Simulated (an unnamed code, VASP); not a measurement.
# Two plane-wave programs on K3TaO3

INCAR

```
SYSTEM = K3TaO3
ALGO = Normal
EDIFF = 1E-6
EDIFFG = -0.08
ENCUT = 600
GGA = PE
IBRION = 2
ISIF = 3
ISMEAR = 0
LASPH = .TRUE.
LCHARG = .FALSE.
LREAL = .FALSE.
LWAVE = .FALSE.
NELM = 60
NSW = 36
PREC = Accurate
SIGMA = 0.15
```

The input KPOINTS:

```
k-points
0
G
  2 2 3
  0 0 0
```

File POSCAR:

```
K3TaO3
1.0
    8.0400000000      0.0000000000      0.0000000000
   -4.0200000000      6.9628442500      0.0000000000
    0.0000000000      0.0000000000      5.2000000000
K Ta O
6 2 6
Direct
    0.0000000000      0.6200000000      0.2500000000
    0.3800000000      0.0000000000      0.7500000000
    0.3800000000      0.3800000000      0.2500000000
    0.6200000000      0.6200000000      0.7500000000
    0.0000000000      0.3800000000      0.7500000000
    0.6200000000      0.0000000000      0.2500000000
    0.0000000000      0.0000000000      0.0000000000
    0.0000000000      0.0000000000      0.5000000000
    0.7980000000      0.0000000000      0.7500000000
    0.2020000000      0.2020000000      0.7500000000
    0.7980000000      0.7980000000      0.2500000000
    0.0000000000      0.2020000000      0.2500000000
    0.2020000000      0.0000000000      0.2500000000
    0.0000000000      0.7980000000      0.7500000000
```

Input for the unnamed code:

```yaml
crystal:
  lattice:
    - [8.04, 0.0, 0.0]
    - [-4.02, 6.96284425, 0.0]
    - [0.0, 0.0, 5.2]
  atoms:
    - { symbol: K, position: [0.0, 0.62, 0.25] }
    - { symbol: K, position: [0.38, 0.0, 0.75] }
    - { symbol: K, position: [0.38, 0.38, 0.25] }
    - { symbol: K, position: [0.62, 0.62, 0.75] }
    - { symbol: K, position: [0.0, 0.38, 0.75] }
    - { symbol: K, position: [0.62, 0.0, 0.25] }
    - { symbol: Ta, position: [0.0, 0.0, 0.0] }
    - { symbol: Ta, position: [0.0, 0.0, 0.5] }
    - { symbol: O, position: [0.798, 0.0, 0.75] }
    - { symbol: O, position: [0.202, 0.202, 0.75] }
    - { symbol: O, position: [0.798, 0.798, 0.25] }
    - { symbol: O, position: [0.0, 0.202, 0.25] }
    - { symbol: O, position: [0.202, 0.0, 0.25] }
    - { symbol: O, position: [0.0, 0.798, 0.75] }
basis:
  ecutwfc: 420
kpoints:
  mp_grid: { grid: [2, 2, 3] }
hamiltonian:
  xc: pbe
scf:
  occupations: { method: gaussian, width: 0.15 }
  lower_state_search: "off"
output:
  forces: true
  stress: true
  eigenvalues: true
relax:
  adjacent_minimum: "off"
  f_tol: 0.08
  max_steps: 16
  cell: { stress_tol: 0.8 }
```

Alike in both runs: task relaxation of cell and atoms; functional PBE; k mesh 2 × 2 × 3; occupations gaussian, width 0.15 eV; no spin polarisation.

|  | VASP | unnamed code |
| --- | --- | --- |
| version | VASP 6.6.1 | unnamed code |
| potentials or method | VASP PAW PBE potentials, release 64 (K_sv, Ta_pv, O), cutoff 600 eV | scalar-relativistic, plane waves, PAW |
| valence electrons in the cell | 112 | 116 |

The unnamed code gave:

```
gap on the k mesh at the Fermi level, each at its own relaxed structure (eV) : none
relaxed volume (Å³/atom)                                                     : 30.67
relaxed cell length with the largest relative difference (Å)                 : 9.724
```

**Question.** Which values does VASP return?

**Answer.** gap on the k mesh at the Fermi level, each at its own relaxed structure (eV): none; relaxed volume (Å³/atom): 29.95; relaxed cell length with the largest relative difference (Å): 9.633.

A gap of «none» marks a metal or a gap that the smearing closes. VASP's potentials hold 112 valence electrons a cell and the unnamed code's 116, so a difference there can come from the potentials and not from the codes.

The k mesh is coarse, so the values compare programs but aren't converged. Spin-orbit coupling is off throughout. Noted on VASP's run: the volume moved by over 15 %.

Time and hardware:

- unnamed code: 89 s of wall time on 1 thread of an AMD EPYC 7R43 (Zen 3), started by `dft run input.yaml --threads 1 --pin off --max-ram 2560MiB --backend cpu --events-out ev --progress --plain --runs-dir out`.

Each time is that of a single run on a shared host, so it is rough. The unnamed code's time covers its whole relaxation, of 10 steps. The unnamed code was a development build.
